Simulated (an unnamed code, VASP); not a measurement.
## WS2: VASP beside the unnamed code

```
W S
1.0
     3.12659    0.00000    0.00000
    -1.56330    2.70771    0.00000
     0.00000    0.00000   12.15203
W S
2 4
Direct
  0.33333 0.66667 0.25000
  0.66667 0.33333 0.75000
  0.33333 0.66667 0.62143
  0.66667 0.33333 0.12143
  0.33333 0.66667 0.87857
  0.66667 0.33333 0.37857
```

Alike in both runs: functional LDA; k mesh 12 × 12 × 4; occupations gaussian, width 0.02 eV; no spin polarisation.

The unnamed code relaxed the structure, and its values are those at the end. VASP's run is a single point on that final structure, the one shown.

```csv
,VASP,unnamed code
version,VASP 6.6.1,unnamed code
potentials or method,"VASP PAW LDA potentials, release 64 (W_sv, S)","scalar-relativistic, plane waves, PAW"
plane-wave cutoff (eV),520,420
valence electrons in the cell,52,52
```

```tsv
	VASP	unnamed code	unnamed code less VASP
gap on the k mesh at the Fermi level (eV)	0.85	0.84	-0.010
least direct gap on the mesh (eV)	1.89	1.88	-0.010
pressure (GPa)	0.4	0.0	-0.38
rms of the force components (eV/Å)	0.020	0.001	-0.0185
```

The unnamed code warns that its potentials were made for another functional, while VASP's fit it. LDA's correlation is that of Perdew and Zunger in VASP and of Perdew and Wang (1992) in the unnamed code.

Neither program's run includes spin-orbit coupling.

How long it took:

|  | VASP | unnamed code |
| --- | --- | --- |
| wall time | not given | 24 s |
| run on | 1 core | 2 threads |
| processor | Intel Xeon Platinum 8259CL (Skylake/Cascade Lake) | Arm Neoverse V1 |
| launch command | `mpirun -np 1 vasp_std > vasp.out` | `dft run input.yaml --threads 2 --pin off --max-ram 4096MiB --backend cpu --events-out ev --progress --plain --runs-dir out` |

Each time is that of a single run on a host shared with other jobs, which can slow it. The unnamed code's time covers its whole relaxation, of 3 steps. The unnamed code was a development build. These times show the scale of the cost.
